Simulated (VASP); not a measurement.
Here is a VASP 6.6.1 calculation.

INCAR

```
SYSTEM = NbAu3Se2
  ALGO = Normal
  EDIFF = 1E-6
  ENCUT = 520
  GGA = CA
  ISIF = 2
  ISMEAR = -1
  LASPH = .True.
  LCHARG = .False.
  LREAL = .False.
  LWAVE = .False.
  NBANDS = 70
  NELM = 60
  PREC = Accurate
  SIGMA = 0.1
```

File KPOINTS:

```
k-points
0
Gamma
  6 6 3
  0 0 0
```

Contents of POSCAR:

```
NbAu3Se2
1.0
    0.0000000000      4.0814550000      0.0000000000
    7.7318620000     -2.0407270000      0.0000000000
    3.5170330000      0.0000000000     -7.3570920000
Au Nb Se
6 2 4
Direct
    0.6884600000      0.3769200000      0.5598700000
    0.3115400000      0.6230800000      0.4401300000
    0.5946500000      0.1893000000      0.3512900000
    0.4053500000      0.8107000000      0.6487100000
    0.0560500000      0.1121000000      0.6016200000
    0.9439500000      0.8879000000      0.3983800000
    0.1354500000      0.2709000000      0.9526000000
    0.8645500000      0.7291000000      0.0474000000
    0.5151400000      0.0302800000      0.7871400000
    0.4848600000      0.9697200000      0.2128600000
    0.2038300000      0.4076600000      0.2938600000
    0.7961700000      0.5923400000      0.7061400000
```

Potentials or basis: VASP PAW LDA potentials, release 64 (Au, Nb_sv, Se).

Launch:

```sh
$ cat potpaw_LDA.64/Au/POTCAR potpaw_LDA.64/Nb_sv/POTCAR potpaw_LDA.64/Se/POTCAR > POTCAR
$ mpirun -np 1 vasp_std > vasp.out
```

(1) Estimate the band gap on the k mesh.

(2) What does it give for the pressure?

(3) What does it give for the largest force?

Answers

(1) zero (bands 58 and 59 overlap by 0.47 eV).

(2) 11.1 GPa.

(3) 5.122 eV/Å.

Caveat: the cell stands under pressure; spin-orbit coupling is left out, which moves the levels of the heavy elements; forces of over 1 eV/Å act on the atoms, so gaps and moduli don't describe the material at rest.

Run time: the LDA single point behind this (12 atoms in its input) needed 25 min of wall time on one MPI rank of Intel Xeon 8259CL. The host was shared with other jobs.
